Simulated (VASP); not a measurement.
# B16P16H (a cell with a defect) in VASP: a series of runs, part 2 of 2

VASP 6.6.1. Earlier steps stand in the parts before.

## Step 4: Single point, PBE, collinear spin

Input file INCAR:

```
PREC = Accurate
ENCUT = 420
EDIFF = 1E-6
ISMEAR = -1
SIGMA = 0.01
LREAL = Auto
LASPH = T
NELM = 200
ALGO = Normal
ISIF = 2
LWAVE = F
LCHARG = T
ISPIN = 2
MAGMOM = 0.02 0.01 0.01 0.02 0.01 0.01 0.01 0 0.01 0.01 0.03 0.03 0.03 0.01 0.02 0.01 0.01 0.01 0.01 0.12 0.01 0.01 0.01 0.01 0.01 0.01 0.02 0.01 0.02 0.01 0.01 0.02 0
LORBIT = 11
NUPDOWN = 1.0
GGA = PE
LELF = T
LVHAR = T
NBANDS = 90
GGA_COMPAT = F
```

Input file KPOINTS:

```
Automatic mesh
0
Gamma
  1 1 1
```

Input file POSCAR:

```
B16P16H
1.0
   -4.5480984000      4.5480984000     -4.5480984000
    4.5480984000      4.5480984000      4.5480984000
    4.5480984000     -4.5480984000     -4.5480984000
B P H
16 16 1
Direct
   -0.0022759453      0.0008756597      0.0000223592
   -0.0029355197      0.2494517397      0.7510527341
   -0.0029401338      0.5006989518      0.4997935721
   -0.0022673246      0.7496857661      0.2512405729
    0.2460313020     -0.0013533175      0.7487618596
    0.2537752184      0.2505606247      0.5009154193
    0.2460271957      0.4983990247      0.2489898109
    0.3173335312      0.7496927023      0.0000386585
    0.4972915407      0.0009336934      0.5002370902
    0.4972914234      0.2499087661      0.2512832737
    0.5000665426      0.4948105060      0.0000153275
    0.5000800567      0.7496669102      0.7451667767
    0.7549395944      0.0045288423      0.2548903609
    0.7528972631      0.2487971384      0.0000336938
    0.7465122171      0.4984292025      0.7487914215
    0.7528856928      0.7496771077      0.4991386972
   -0.0029838966      0.0000236971      0.7508458332
    0.0045110743      0.2541628215      0.5045166754
   -0.0029860825      0.5005045339      0.2503610674
   -0.0154828309      0.7496492880      0.0000082426
    0.2461972145     -0.0011300828      0.4995358687
    0.2461880472      0.2491751027      0.2492220794
    0.2460596760      0.4904649403      0.0000277891
    0.2460605844      0.7496726809      0.7408302909
    0.5052725020      0.0089064849      0.2592492288
    0.5000053498      0.2451515950      0.0000054973
    0.4964643872      0.4989207260      0.7492707426
    0.5000063609      0.7496571147      0.4954891705
    0.7472111007      0.0004286808      0.0000283468
    0.7466797507      0.2501436539      0.7496984959
    0.7466764400      0.4993446354      0.5005058984
    0.7472046103      0.7496705727      0.2507810314
    0.4753311885      0.7496707514      0.0000198619
```

Potentials or basis: VASP PAW PBE potentials, release 64 (B, P, H).

Launch:

```bash
$ cat potpaw_PBE.64/B/POTCAR potpaw_PBE.64/P/POTCAR potpaw_PBE.64/H/POTCAR > POTCAR
$ mpirun -np 1 vasp_gam > vasp.out
```

OUTCAR:

```text
PREC = Accurate
   ENCUT = 420
   EDIFF = 1E-6
   ISMEAR = -1
   LREAL = Auto
   LASPH = T
   NELM = 200
   ISIF = 2
   ISPIN = 2
   LORBIT = 11
   NUPDOWN = 1.0
   GGA = PE

 ion  position               nearest neighbor table
   1  0.998  0.001  0.000-  20 1.95  22 1.96  17 1.96  29 1.97
   2  0.997  0.249  0.751-  23 1.94  17 1.96  30 1.97  18 1.97
   3  0.997  0.501  0.500-  24 1.94  19 1.96  31 1.97  18 1.97
   4  0.998  0.750  0.251-  20 1.95  21 1.96  19 1.96  32 1.97
   5  0.246  0.999  0.749-  24 1.94  21 1.96  17 1.97  26 1.97
   6  0.254  0.251  0.501-  27 1.94  22 1.96  21 1.96  18 1.98
[... 11 lines left out ...]
  18  0.005  0.254  0.505-  13 1.97   2 1.97   3 1.97   6 1.98
  19  0.997  0.501  0.250-   4 1.96  14 1.96   3 1.96   7 1.97
  20  0.985  0.750  0.000-  15 1.95   4 1.95   1 1.95
  21  0.246  0.999  0.500-   4 1.96   6 1.96   5 1.96   9 1.97
  22  0.246  0.249  0.249-   1 1.96   6 1.96   7 1.96  10 1.97
  23  0.246  0.490  0.000-   8 1.93   7 1.94   2 1.94  11 1.99
  24  0.246  0.750  0.741-   8 1.93   3 1.94   5 1.94  12 1.99
  25  0.505  0.009  0.259-   8 1.93   9 1.94  10 1.94  13 1.99
  26  0.500  0.245  0.000-  11 1.97   5 1.97  10 1.97  14 1.98
[... 424 lines left out ...]
 VOLUME and BASIS-vectors are now :
 -----------------------------------------------------------------------------
  energy-cutoff  :      420.00
  volume of cell :      376.31
      direct lattice vectors                 reciprocal lattice vectors
    -4.548098400  4.548098400 -4.548098400     0.000000000  0.109936056 -0.109936056
     4.548098400  4.548098400  4.548098400     0.109936056  0.109936056  0.000000000
     4.548098400 -4.548098400 -4.548098400     0.109936056  0.000000000 -0.109936056

 POSITION                                       TOTAL-FORCE (eV/Angst)
 -----------------------------------------------------------------------------------
     -4.53366      4.54163     -4.53387         0.004731     -0.006272      0.004803
      0.01565      2.25342     -6.81608         0.002893     -0.001287     -0.003413
      0.01561      4.53884     -4.53061         0.003232      0.003582      0.000706
      0.01453      6.80476     -2.27081         0.004255     -0.005731      0.007419
      6.82841      2.25548      0.01753        -0.004945     -0.004338      0.000734
      2.26359      0.01556     -2.29283        -0.000211      0.002479     -0.002824
[... 25 lines left out ...]
      1.15179      5.66736     -1.12936         0.002233     -0.003584     -0.006689
      1.24781      5.57134      1.24763        -0.019017      0.019575     -0.019833
 -----------------------------------------------------------------------------------
    total drift:                               -0.000300     -0.000921     -0.000562

  FREE ENERGIE OF THE ION-ELECTRON SYSTEM (eV)
  ---------------------------------------------------
  free  energy   TOTEN  =      -203.1955777719 eV

  energy  without entropy=     -203.1955777719  energy(sigma->0) =     -203.19557777

 total charge

# of ion       s       p       d       tot
------------------------------------------
    1        0.656   1.294   0.000   1.950
    2        0.653   1.297   0.000   1.950
    3        0.653   1.297   0.000   1.950
    4        0.656   1.294   0.000   1.950
    5        0.653   1.297   0.000   1.950
    6        0.654   1.302   0.000   1.956
[... 25 lines left out ...]
   32        0.985   1.574   0.000   2.559
   33        0.596   0.032   0.000   0.628
--------------------------------------------------
tot         26.957  46.022   0.000  72.980

 magnetization (x)

# of ion       s       p       d       tot
------------------------------------------
    1        0.000   0.022   0.000   0.022
    2        0.001   0.009   0.000   0.010
    3        0.001   0.009   0.000   0.010
    4        0.000   0.022   0.000   0.022
    5        0.001   0.009   0.000   0.010
    6        0.001   0.010   0.000   0.011
[... 25 lines left out ...]
   32        0.001   0.024   0.000   0.024
   33        0.005  -0.000   0.000   0.005
--------------------------------------------------
tot          0.048   0.546   0.000   0.594
```

It took 2.5 min on 1 thread of Intel Xeon 8481C, shared host; peak memory 0.49 GiB.

What came out:

| Property | Result |
| --- | --- |
| Free energy | -203.1956 eV |
| Pressure | 3.6 GPa |
| Largest force | 0.039 eV/Å |
| Net moment | 1.00 μB per cell |
| Site moments | B +0.02, +0.01, +0.00, +0.03 (each value once); P +0.01, +0.17, +0.02 (each value once); H +0.01 μB |
| Valence electrons inside the program's atomic spheres | B 1.95, 1.96, 2.02, 1.92 (each value once); P 2.57, 2.58, 2.56 (each value once); H 0.63 |

Forces in eV/Å, atoms in the order of the input:
```
B    0.005 -0.006  0.005
B    0.003 -0.001 -0.003
B    0.003  0.004  0.001
B    0.004 -0.006  0.007
B   -0.005 -0.004  0.001
B    0.000  0.002 -0.003
B   -0.003 -0.002  0.003
B    0.022 -0.023  0.021
B    0.002  0.001  0.001
B    0.001 -0.003 -0.002
B   -0.003  0.001 -0.004
B   -0.002  0.004  0.002
B    0.000  0.002  0.000
B   -0.003  0.000 -0.003
B    0.009 -0.005  0.005
B   -0.002  0.003 -0.002
P   -0.004 -0.005  0.004
P   -0.005  0.004 -0.003
P   -0.003 -0.005  0.003
P    0.007 -0.005  0.007
P    0.004  0.001  0.003
P    0.003 -0.002 -0.002
P   -0.006  0.004 -0.005
P   -0.007  0.007 -0.001
P   -0.006  0.007 -0.006
P   -0.001  0.007 -0.003
P   -0.007 -0.004  0.003
P    0.000  0.002 -0.007
P    0.004  0.008  0.003
P    0.004 -0.004 -0.002
P    0.004  0.003  0.004
P    0.002 -0.004 -0.007
H   -0.019  0.020 -0.020
```

Stress tensor (GPa, compression positive):
```
 3.65  0.13 -0.13
 0.13  3.65  0.13
-0.13  0.13  3.65
```

Caveat: the k points lie up to 0.98 Å⁻¹ apart, too coarse for converged energies, forces and pressures; the total moment is fixed, so each spin has its own Fermi level and the state may be an excited one.

## Step 5: Single point, PBE, collinear spin

Input file INCAR:

```
SYSTEM = B16P16H
ALGO = Normal ; EDIFF = 1E-6
ENCUT = 420 ; GGA = PE
GGA_COMPAT = .FALSE. ; ISIF = 2
ISMEAR = -1 ; ISPIN = 2
LASPH = .TRUE. ; LCHARG = .FALSE.
LORBIT = 11 ; LREAL = Auto
LWAVE = .FALSE. ; MAGMOM = 0.01 0.01 0.02 0.02 0.01 0.01 0 0.01 0.01 0.03 0.03 0.01 0.01 0.02 0.01 0.03 0.01 0.01 0.12 0.01 0.01 0.01 0.01 0.01 0.01 0.02 0.01 0.01 0.01 0.01 0.02 0.02 0
NBANDS = 90 ; NELM = 200
NUPDOWN = 1.0 ; PREC = Accurate
SIGMA = 0.01
```

Input file KPOINTS:

```
k-points
0
G
  1 1 1
  0 0 0
```

Input file POSCAR:

```
B16P16H
1.0
   -4.5480984000      4.5480984000     -4.5480984000
    4.5480984000      4.5480984000      4.5480984000
    4.5480984000     -4.5480984000     -4.5480984000
B P H
16 16 1
Direct
   -0.0025575596     -0.0003591607      0.0010972819
   -0.0025543322      0.2509456881      0.7498036023
   -0.0019692548      0.4998798078      0.5012657210
   -0.0019737931      0.7511047403      0.2500313161
    0.2541467066      0.0007655141      0.7509197999
    0.2463675109      0.2485649493      0.4989680329
    0.3174506809      0.4998989806      0.2500468122
    0.2463701984      0.7488142005     -0.0012788601
    0.4976870034      0.0001257455      0.5013368399
    0.5004702562      0.2449997908      0.2500301574
    0.5004803592      0.4998771025     -0.0048419301
    0.4976832240      0.7511783422      0.7502818769
    0.7532514858     -0.0010026531      0.2500374043
    0.7467925764      0.2486475050     -0.0011988453
    0.7532505101      0.4998792068      0.7491485309
    0.7553639818      0.7547588414      0.5049121698
    0.0049229117      0.0043915731      0.7545505633
   -0.0026577390      0.2506559243      0.5003174152
   -0.0152433410      0.4998745218      0.2500285459
   -0.0026591657      0.7501539454      0.0008098764
    0.2465682836     -0.0006282782      0.4992535060
    0.2464816153      0.2406547962      0.2500391144
    0.2464822591      0.4998872940     -0.0091975559
    0.2465677693      0.7491030213      0.7495294390
    0.5003998681     -0.0046320818      0.2500275818
    0.4967717780      0.2490757697     -0.0007688126
    0.5003958593      0.4998708661      0.7455161020
    0.5057364944      0.7591307956      0.5092875423
    0.7470676702      0.0003799837     -0.0002403663
    0.7470690898      0.2496052009      0.7505366813
    0.7475737416      0.4998780251      0.5008338874
    0.7475740176      0.7506819349      0.2500343702
    0.4755866109      0.4998837317      0.2500338256
```

Potentials or basis: VASP PAW PBE potentials, release 64 (B, P, H).

Launch:

```bash
$ cat potpaw_PBE.64/B/POTCAR potpaw_PBE.64/P/POTCAR potpaw_PBE.64/H/POTCAR > POTCAR
$ mpirun -np 1 vasp_gam > vasp.out
```

OUTCAR:

```text
SYSTEM = B16P16H
   EDIFF = 1E-6
   ENCUT = 420
   GGA = PE
   ISIF = 2
   ISMEAR = -1
   ISPIN = 2
   LASPH = .TRUE.
   LORBIT = 11
   LREAL = Auto
   NELM = 200
   NUPDOWN = 1.0
   PREC = Accurate

 ion  position               nearest neighbor table
   1  0.997  1.000  0.001-  22 1.94  20 1.96  29 1.97  17 1.97
   2  0.997  0.251  0.750-  23 1.94  18 1.96  30 1.97  17 1.97
   3  0.998  0.500  0.501-  19 1.95  24 1.96  18 1.96  31 1.97
   4  0.998  0.751  0.250-  19 1.95  20 1.96  21 1.96  32 1.97
   5  0.254  0.001  0.751-  26 1.94  24 1.96  21 1.96  17 1.98
   6  0.246  0.249  0.499-  22 1.94  21 1.96  18 1.97  27 1.97
[... 10 lines left out ...]
  17  0.005  0.004  0.755-  16 1.97   1 1.97   2 1.97   5 1.98
  18  0.997  0.251  0.500-   3 1.96  13 1.96   2 1.96   6 1.97
[... 447 lines left out ...]
      2.26285     -2.25589     -4.56766        -0.001074      0.001166     -0.000712
      2.27935     -0.01835     -2.25936        -0.001652      0.002387      0.000069
[... 25 lines left out ...]
      1.15132      5.67703     -1.12305         0.000514     -0.000975      0.000619
      1.24768      3.29936     -1.02667        -0.013801      0.013847     -0.013939
 -----------------------------------------------------------------------------------
    total drift:                               -0.000579      0.002077      0.000649

  FREE ENERGIE OF THE ION-ELECTRON SYSTEM (eV)
  ---------------------------------------------------
  free  energy   TOTEN  =      -203.1956498121 eV

  energy  without entropy=     -203.1956498121  energy(sigma->0) =     -203.19564981

 total charge

# of ion       s       p       d       tot
------------------------------------------
    1        0.653   1.297   0.000   1.950
    2        0.653   1.297   0.000   1.950
    3        0.656   1.294   0.000   1.950
    4        0.656   1.294   0.000   1.950
    5        0.654   1.302   0.000   1.957
    6        0.653   1.297   0.000   1.950
[... 25 lines left out ...]
   32        0.985   1.574   0.000   2.560
   33        0.595   0.032   0.000   0.627
--------------------------------------------------
tot         26.957  46.022   0.000  72.979

 magnetization (x)

# of ion       s       p       d       tot
------------------------------------------
    1        0.001   0.009   0.000   0.010
    2        0.001   0.009   0.000   0.010
    3        0.000   0.022   0.000   0.022
    4        0.000   0.022   0.000   0.022
    5        0.001   0.010   0.000   0.011
    6        0.001   0.009   0.000   0.010
[... 25 lines left out ...]
   32        0.001   0.024   0.000   0.024
   33        0.005  -0.000   0.000   0.005
--------------------------------------------------
tot          0.048   0.545   0.000   0.594
```

Run time: 2.2 min. Hardware: 1 thread of Intel Xeon 8481C, shared host; peak memory 0.49 GiB.

What came out:

```yaml
Free_energy: -203.1956 eV
Pressure: 3.6 GPa
Largest_force: 0.024 eV/Å
Net_moment: 1.00 μB per cell
Site_moments: B +0.01, +0.02, +0.00, +0.03 (each value once); P +0.01, +0.17, +0.02 (each value once); H +0.01 μB
Valence_electrons_inside_the_program's_atomic_spheres: B 1.95, 1.96, 2.02, 1.92 (each value once); P 2.58, 2.57, 2.56 (each value once); H 0.63
```

Forces in eV/Å, atoms in the order of the input:
```
B    0.000  0.001 -0.002
B    0.000  0.001 -0.001
B   -0.001  0.000  0.003
B    0.000 -0.003  0.000
B   -0.001  0.001 -0.001
B   -0.002  0.002  0.000
B    0.009 -0.010  0.009
B   -0.002  0.001 -0.002
B   -0.002  0.000 -0.002
B    0.002  0.002  0.000
B    0.002 -0.001 -0.001
B   -0.002  0.002  0.001
B   -0.002  0.001 -0.001
B    0.002  0.000  0.000
B   -0.002  0.002 -0.001
B   -0.001 -0.002  0.001
P    0.000  0.000  0.000
P    0.003  0.000  0.001
P    0.003 -0.003  0.002
P    0.003 -0.001  0.002
P    0.001 -0.001  0.003
P   -0.001  0.000 -0.001
P   -0.001  0.001 -0.002
P    0.001 -0.002  0.001
P    0.000 -0.001  0.000
P    0.002  0.000  0.001
P   -0.001  0.000  0.000
P   -0.001  0.000 -0.001
P    0.002  0.000  0.003
P    0.001 -0.003  0.002
P    0.000 -0.001  0.000
P    0.001 -0.001  0.001
H   -0.014  0.014 -0.014
```

Caveat: the k points lie up to 0.98 Å⁻¹ apart, too coarse for converged energies, forces and pressures; the total moment is fixed, so each spin has its own Fermi level and the state may be an excited one.
